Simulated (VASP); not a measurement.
# SnO (Cmc2_1) in VASP: a series of runs

The runs below take SnO through single point, with PBE.

All numbers are computed with VASP 6.6.1; they aren't measurements. Logs are shortened: lines on timing, memory, paths and dates and some standing lists are left out, and cuts for length are marked.

## Step 1: The cell of the first run

It takes space group Cmc2_1 (No. 36, orthorhombic). Conventional cell: a = 5.000 Å, b = 5.720 Å, c = 11.120 Å, α = 90.00°, β = 90.00°, γ = 90.00°. Sn (site symmetry m) has 4 O at 2.15 to 2.53 Å within 2.8 Å. Sn (site symmetry m) has 2 O at 1.99 Å within 2.6 Å. Within 2.4 Å of O (site symmetry 1) lie 1 O at 1.80 Å and 2 Sn at 1.99 to 2.15 Å.

## Step 2: Single point, PBE

File INCAR:

```
SYSTEM = SnO
ALGO = Normal ; EDIFF = 1E-6
ENCUT = 520 ; GGA = PE
ISIF = 2 ; ISMEAR = 0
LASPH = .True. ; LCHARG = .False.
LREAL = .False. ; LWAVE = .False.
NBANDS = 50 ; NELM = 80
PREC = Accurate ; SIGMA = 0.1
```

File KPOINTS:

```
k-points
0
Gamma
  6 6 2
  0 0 0
```

File POSCAR:

```
SnO
1.0
    2.5000000000     -2.8600000000      0.0000000000
    2.5000000000      2.8600000000      0.0000000000
    0.0000000000      0.0000000000     11.1200000000
Sn O
4 4
Direct
    0.0000000000      0.0000000000      0.0000000000
    0.0000000000      0.0000000000      0.5000000000
    0.5590000000      0.4410000000      0.2540000000
    0.4410000000      0.5590000000      0.7540000000
    0.9300000000      0.4300000000      0.3800000000
    0.0700000000      0.5700000000      0.8800000000
    0.5700000000      0.0700000000      0.3800000000
    0.4300000000      0.9300000000      0.8800000000
```

Potentials or basis: VASP PAW PBE potentials, release 64 (Sn_d, O).

Run with:

```
$ cat potpaw_PBE.64/Sn_d/POTCAR potpaw_PBE.64/O/POTCAR > POTCAR
$ mpirun -np 1 vasp_std > vasp.out
```

OUTCAR:

```text
SYSTEM = SnO
   EDIFF = 1E-6
   ENCUT = 520
   GGA = PE
   ISIF = 2
   ISMEAR = 0
   LASPH = .True.
   LREAL = .False.
   NELM = 80
   PREC = Accurate

 ion  position               nearest neighbor table
   1  0.000  0.000  0.000-   6 2.15   8 2.15   6 2.53   8 2.53   4 3.72   4 3.72   4 3.72
   2  0.000  0.000  0.500-   5 2.15   7 2.15   7 2.53   5 2.53   3 3.72   3 3.72   3 3.72
   3  0.559  0.441  0.254-   5 1.99   7 1.99   7 2.77   5 2.77   2 3.72   2 3.72   2 3.72
   4  0.441  0.559  0.754-   6 1.99   8 1.99   6 2.77   8 2.77   1 3.72   1 3.72   1 3.72
   5  0.930  0.430  0.380-   7 1.80   3 1.99   2 2.15   2 2.53   3 2.77
   6  0.070  0.570  0.880-   8 1.80   4 1.99   1 2.15   1 2.53   4 2.77
   7  0.570  0.070  0.380-   5 1.80   3 1.99   2 2.15   2 2.53   3 2.77
   8  0.430  0.930  0.880-   6 1.80   4 1.99   1 2.15   1 2.53   4 2.77

  LATTYP: Found a base centered orthorhombic cell.
 ALAT       =     5.0000000000
 B/A-ratio  =     1.1440000000
 C/A-ratio  =     2.2240000000

  Lattice vectors:

 A1 = (   2.5000000000,  -2.8600000000,   0.0000000000)
 A2 = (   2.5000000000,   2.8600000000,   0.0000000000)
 A3 = (   0.0000000000,   0.0000000000,  11.1200000000)

Analysis of symmetry for initial positions (statically):
=====================================================================
 Subroutine PRICEL returns:
 Original cell was already a primitive cell.

 Routine SETGRP: Setting up the symmetry group for a
 base centered orthorhombic supercell.

 Subroutine GETGRP returns: Found  4 space group operations
 (whereof  2 operations were pure point group operations)
 out of a pool of  8 trial point group operations.

The static configuration has the point symmetry C_1h.
 The point group associated with its full space group is C_2v.

Analysis of symmetry for dynamics (positions and initial velocities):
=====================================================================
 Subroutine PRICEL returns:
 Original cell was already a primitive cell.

 Routine SETGRP: Setting up the symmetry group for a
 base centered orthorhombic supercell.

 Subroutine GETGRP returns: Found  4 space group operations
 (whereof  2 operations were pure point group operations)
 out of a pool of  8 trial point group operations.

The dynamic configuration has the point symmetry C_1h.
 The point group associated with its full space group is C_2v.

 Subroutine INISYM returns: Found  4 space group operations
 (whereof  2 operations are pure point group operations),
 and found     1 'primitive' translations

----------------------------------------------------------------------------------------

                                     Primitive cell

  volume of cell :     159.0160

  direct lattice vectors                    reciprocal lattice vectors
     2.500000000 -2.860000000  0.000000000     0.200000000 -0.174825175  0.000000000
     2.500000000  2.860000000  0.000000000     0.200000000  0.174825175  0.000000000
     0.000000000  0.000000000 11.120000000     0.000000000  0.000000000  0.089928058

  length of vectors
     3.798631332  3.798631332 11.120000000     0.265638555  0.265638555  0.089928058

  position of ions in fractional coordinates (direct lattice)
     0.000000000  0.000000000  0.000000000
     0.000000000  0.000000000  0.500000000
     0.559000000  0.441000000  0.254000000
     0.441000000  0.559000000  0.754000000
     0.930000000  0.430000000  0.380000000
     0.070000000  0.570000000  0.880000000
     0.570000000  0.070000000  0.380000000
     0.430000000  0.930000000  0.880000000

  ion indices of the primitive-cell ions
   primitive index   ion index
                 1           1
                 2           2
                 3           3
                 4           4
                 5           5
                 6           6
                 7           7
                 8           8

----------------------------------------------------------------------------------------

 KPOINTS: k-points

Automatic generation of k-mesh.
 Grid dimensions read from file:
 generate k-points for:    6    6    2

 Generating k-lattice:

  Cartesian coordinates                     Fractional coordinates (reciprocal lattice)
     0.033333333 -0.029137529  0.000000000     0.166666667  0.000000000  0.000000000
     0.033333333  0.029137529  0.000000000     0.000000000  0.166666667  0.000000000
     0.000000000  0.000000000  0.044964029     0.000000000  0.000000000  0.500000000

  Length of vectors
     0.044273092  0.044273092  0.044964029

  Shift w.r.t. Gamma in fractional coordinates (k-lattice)
     0.000000000  0.000000000  0.000000000

 Subroutine IBZKPT returns following result:
 ===========================================

 Found     26 irreducible k-points:

 Following reciprocal coordinates:
            Coordinates               Weight
  0.000000  0.000000  0.000000      1.000000
  0.166667  0.000000  0.000000      4.000000
  0.333333 -0.000000  0.000000      4.000000
  0.500000 -0.000000  0.000000      2.000000
  0.166667  0.166667  0.000000      2.000000
  0.333333  0.166667  0.000000      4.000000
[... 16 lines left out ...]
  0.333333  0.333333  0.500000      2.000000
  0.500000  0.333333  0.500000      4.000000
 [... further k-points ...]
   k-points           NKPTS =     26   k-points in BZ     NKDIM =     26   number of bands    NBANDS=     50
   number of dos      NEDOS =    301   number of ions     NIONS =      8
   total plane-waves  NPLWV =  65856
   dimension x,y,z NGX =    28 NGY =   28 NGZ =   84
   dimension x,y,z NGXF=    56 NGYF=   56 NGZF=  168
   ions per type =               4   4
   NGX,Y,Z   is equivalent  to a cutoff of  12.25, 12.25, 12.56 a.u.
   NGXF,Y,Z  is equivalent  to a cutoff of  24.51, 24.51, 25.12 a.u.
 SYSTEM =  SnO
   PREC   = accura    normal or accurate (medium, high low for compatibility)
   ISTART =      0    job   : 0-new  1-cont  2-samecut
   ICHARG =      2    charge: 1-file 2-atom 10-const
   ISPIN  =      1    spin polarized calculation?
   LNONCOLLINEAR =      F non collinear calculations
   LSORBIT =      F    spin-orbit coupling
   LASPH  =      T    aspherical Exc in radial PAW
   ENCUT  =  520.0 eV  38.22 Ry    6.18 a.u.   7.06  7.06 20.68*2*pi/ulx,y,z
   NELM   =     80;   NELMIN=  2; NELMDL= -5     # of ELM steps
   EDIFF  = 0.1E-05   stopping-criterion for ELM
   LREAL  =      F    real-space projection
   EDIFFG = 0.1E-04   stopping-criterion for IOM
   NSW    =      0    number of steps for IOM
   IBRION =     -1    ionic relax: 0-MD 1-quasi-New 2-CG
   NFREE  =      0    steps in history (QN), initial steepest desc. (CG)
   ISIF   =      2    stress and relaxation
   ISYM   =      2    0-nonsym 1-usesym 2-fastsym
   POTIM  = 0.5000    time-step for ionic-motion
   TEBEG  =    0.0;   TEEND  =   0.0 temperature during run
   PSTRESS=    0.0 pullay stress
   NELECT =      80.0000    total number of electrons
   NUPDOWN=      -1.0000    fix difference up-down
   EMIN   =  10.00;   EMAX   =-10.00  energy-range for DOS
   EFERMI =   0.00;   METHOD = LEGACY
   ISMEAR =     0;   SIGMA  =   0.10  broadening in eV -4-tet -1-fermi 0-gaus
   EFERMI_NEDOS =   21; number of points for ismear=-14 and -15
   IALGO  =     38    algorithm
   IMIX   =      4    mixing-type and parameters
     AMIX     =   0.40;   BMIX     =  1.00
     AMIX_MAG =   1.60;   BMIX_MAG =  1.00
  volume/ion in A,a.u.               =      19.88       134.14
  Fermi-wavevector in a.u.,A,eV,Ry     =   1.302041  2.460500 23.066092  1.695310
  Thomas-Fermi vector in A             =   2.433135
   LORBIT       =      0    0 simple, 1 ext, 2 COOP (PROOUT), +10 PAW based schemes
   GGA     = PE    functional components
   LHFCALC =     F    Hartree Fock is set to
   AEXX    =    0.0000 exact exchange contribution
   IVDW    =     0    specifies the selected vdW correction
   LEPSILON=     F    determine dielectric tensor
   LRPA    =     F    only Hartree local field effects (RPA)
 non-spin polarized calculation
 Gauss-broadening in eV      SIGMA  =   0.10
  energy-cutoff  :      520.00
  volume of cell :      159.02
 maximum number of plane-waves:      4324
   NGX = 15   NGY = 15   NGZ = 41

 number of electron      80.0000004 magnetization

 Free energy of the ion-electron system (eV)
  ---------------------------------------------------
  ext. energy  EPLUGINS =         0.00000000
  ---------------------------------------------------
  free energy    TOTEN  =       -37.84099855 eV

  energy without entropy =      -37.82183938  energy(sigma->0) =      -37.83141897

 E-fermi :   6.3534     XC(G=0):  -9.6257

 val. band max:        6.3436194467   @ k =  -0.1667   0.1667   0.0000
 cond. band min:       6.3562657805   @ k =   0.5000   0.3333   0.0000
 fundamental gap:      0.0126463337
 Fermi energy:         6.3533983977

 k-point     1 :       0.0000    0.0000    0.0000
  band No.  band energies     occupation
      1     -16.4362      2.00000
      2     -16.4320      2.00000
      3     -16.0361      2.00000
      4     -16.0307      2.00000
      5     -15.8419      2.00000
      6     -15.8370      2.00000
[... 42 lines left out ...]
     49      11.2408      0.00000
     50      11.9307      0.00000

 k-point     2 :       0.1667    0.0000    0.0000
  band No.  band energies     occupation
      1     -16.4577      2.00000
      2     -16.4526      2.00000
      3     -16.0230      2.00000
      4     -16.0166      2.00000
      5     -15.8358      2.00000
      6     -15.8332      2.00000
[... 42 lines left out ...]
     49      11.0261      0.00000
     50      11.7000      0.00000

 k-point     3 :       0.3333   -0.0000    0.0000
  band No.  band energies     occupation
      1     -16.4956      2.00000
      2     -16.4903      2.00000
      3     -16.0037      2.00000
      4     -15.9983      2.00000
      5     -15.8303      2.00000
      6     -15.8291      2.00000
[... 42 lines left out ...]
     49      11.3836      0.00000
     50      11.8245      0.00000

 k-point     4 :       0.5000   -0.0000    0.0000
  band No.  band energies     occupation
      1     -16.5126      2.00000
      2     -16.5079      2.00000
      3     -15.9965      2.00000
      4     -15.9949      2.00000
      5     -15.8304      2.00000
      6     -15.8294      2.00000
[... 999 lines left out ...]
 k-point    23 :       0.3333    0.3333    0.5000
  band No.  band energies     occupation
      1     -16.5398      2.00000
      2     -16.5398      2.00000
      3     -15.9904      2.00000
      4     -15.9904      2.00000
      5     -15.8345      2.00000
      6     -15.8345      2.00000
[... 42 lines left out ...]
     49      11.4467      0.00000
     50      11.4467      0.00000

 k-point    24 :       0.5000    0.3333    0.5000
  band No.  band energies     occupation
      1     -16.5524      2.00000
      2     -16.5524      2.00000
      3     -16.0022      2.00000
      4     -16.0022      2.00000
      5     -15.8382      2.00000
      6     -15.8382      2.00000
[... 42 lines left out ...]
     49      10.7084      0.00000
     50      10.7084      0.00000

 [... further k-points ...]

------------------------ aborting loop because EDIFF is reached ----------------------------------------

  FORCE on cell =-STRESS in cart. coord.  units (eV):
  Direction    XX          YY          ZZ          XY          YZ          ZX
  --------------------------------------------------------------------------------------
  -------------------------------------------------------------------------------------
  Total       30.3567961      0.4468592     -0.4276080      0.0000000      0.0000000      0.0000000
  in kB      305.8621175      4.5023626     -4.3083955      0.0000000      0.0000000      0.0000000
  external PRESSURE =     102.0186949 kB  Pullay stress =       0.0000000 kB

 VOLUME and BASIS-vectors are now :
 -----------------------------------------------------------------------------
  energy-cutoff  :      520.00
  volume of cell :      159.02
      direct lattice vectors                 reciprocal lattice vectors
     2.500000000 -2.860000000  0.000000000     0.200000000 -0.174825175  0.000000000
     2.500000000  2.860000000  0.000000000     0.200000000  0.174825175  0.000000000
     0.000000000  0.000000000 11.120000000     0.000000000  0.000000000  0.089928058

 POSITION                                       TOTAL-FORCE (eV/Angst)
 -----------------------------------------------------------------------------------
      0.00000      0.00000      0.00000         0.000000      0.943905     -0.995909
      0.00000      0.00000      5.56000         0.000000     -0.943905     -0.995909
      2.50000     -0.33748      2.82448         0.000000      2.245421     -1.212551
      2.50000      0.33748      8.38448         0.000000     -2.245421     -1.212551
      3.40000     -1.43000      4.22560         8.784984     -0.597593      1.104230
      1.60000      1.43000      9.78560        -8.784984      0.597593      1.104230
      1.60000     -1.43000      4.22560        -8.784984     -0.597593      1.104230
      3.40000      1.43000      9.78560         8.784984      0.597593      1.104230
 -----------------------------------------------------------------------------------
    total drift:                                0.000000     -0.000000      0.000942

  FREE ENERGIE OF THE ION-ELECTRON SYSTEM (eV)
  ---------------------------------------------------
  free  energy   TOTEN  =       -37.8409985545 eV

  energy  without entropy=      -37.8218393828  energy(sigma->0) =      -37.83141897
```

Run time: 1.8 min. Hardware: 1 thread of Intel Xeon 6975P-C (Granite Rapids), shared host; peak memory 0.32 GiB.

What came out:

```
Free energy            : -37.8410 eV
Pressure               : 10.2 GPa
Largest force          : 8.874 eV/Å
Band gap on the k mesh : zero (bands 40 and 41 overlap by 0.35 eV)
```

Forces in eV/Å, atoms in the order of the input:
```
Sn   0.000  0.944 -0.996
Sn   0.000 -0.944 -0.996
Sn   0.000  2.245 -1.213
Sn   0.000 -2.245 -1.213
O    8.785 -0.598  1.104
O   -8.785  0.598  1.104
O   -8.785 -0.598  1.104
O    8.785  0.598  1.104
```

Stress tensor (GPa, compression positive):
```
30.59  0.00  0.00
 0.00  0.45  0.00
 0.00  0.00 -0.43
```

Levels at points of the mesh, in eV from the Fermi level:
| k point | band 36 | band 37 | band 38 | band 39 | band 40 | band 41 | band 42 | band 43 | band 44 | band 45 |
| --- | --- | --- | --- | --- | --- | --- | --- | --- | --- | --- |
| (0.00, 0.00, 0.00) | -3.30 | -3.29 | -1.59 | -0.11 | -0.07 | 0.85 | 2.21 | 2.31 | 2.58 | 2.98 |
| (0.50, 0.00, 0.00) | -3.65 | -2.96 | -2.63 | -1.60 | -1.39 | 0.83 | 0.85 | 1.15 | 1.32 | 3.64 |
| (0.50, 0.50, 0.00) | -2.84 | -2.37 | -2.36 | -0.87 | -0.71 | -0.05 | 0.34 | 0.41 | 1.37 | 1.47 |
| (0.00, 0.00, 0.50) | -3.30 | -2.57 | -2.57 | -0.09 | -0.09 | 1.50 | 1.50 | 2.72 | 2.72 | 2.83 |
| (0.50, 0.00, 0.50) | -3.80 | -2.91 | -2.91 | -1.43 | -1.43 | 0.64 | 0.64 | 1.45 | 1.45 | 3.61 |
| (0.50, 0.50, 0.50) | -2.90 | -2.37 | -2.37 | -0.45 | -0.45 | -0.31 | -0.31 | 0.61 | 0.61 | 2.59 |

Caveat: the stress differs along the axes, from -0 to 31 GPa; semilocal functionals underestimate gaps, and a narrow one can read as zero; spin-orbit coupling is left out, which moves the levels of the heavy elements; forces of over 1 eV/Å act on the atoms, so gaps and moduli don't describe the material at rest.

(Part 1 of 2 ends here.)

The gap in the log of VASP goes by the Fermi energy; the results here count the filled bands.